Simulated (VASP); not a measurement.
A run of VASP 6.6.1 is set up as follows.

File INCAR:

```
SYSTEM = Ag
ALGO = Normal
DIPOL = 0.5 0.5 0.500
EDIFF = 1E-6
ENCUT = 400
GGA = PE
GGA_COMPAT = .FALSE.
IDIPOL = 3
ISIF = 2
ISMEAR = -1
LASPH = .TRUE.
LCHARG = .FALSE.
LDIPOL = .TRUE.
LREAL = .FALSE.
LWAVE = .FALSE.
NBANDS = 36
NELM = 120
NELMDL = -8
PREC = Accurate
SIGMA = 0.05
```

KPOINTS

```
k-points
0
G
  14 14 1
  0 0 0
```

Contents of POSCAR:

```
Ag
1.0
    2.9322829450      0.0000000000      0.0000000000
   -1.4661414725      2.5394315215      0.0000000000
    0.0000000000      0.0000000000     25.5768000000
Ag
5
Direct
    0.8333333330      0.1666666670      0.3127835385
    0.1666666670      0.8333333330      0.4063917690
    0.5000000000      0.5000000000      0.5000000000
    0.8333333330      0.1666666670      0.5936082310
    0.1666666670      0.8333333330      0.6872164615
```

Potentials or basis: VASP PAW PBE potentials, release 64 (Ag).

Launch:

```bash
$ cat potpaw_PBE.64/Ag/POTCAR > POTCAR
$ mpirun -np 1 vasp_std > vasp.out
```

Task: Predict the largest force.

Result: 0.039 eV/Å.

Task: Predict the band gap on the k mesh.

Result: Zero (an odd number of electrons rules out a gap without spin polarisation).

Forces on the atoms (eV/Å):
```
Ag   0.000  0.000  0.039
Ag   0.000  0.000  0.032
Ag   0.000  0.000  0.000
Ag   0.000  0.000 -0.032
Ag   0.000  0.000 -0.039
```

The PBE single point behind this (5 atoms in its input) needed 3.7 min on one MPI rank of Intel Xeon 8481C. The host was shared with other jobs.
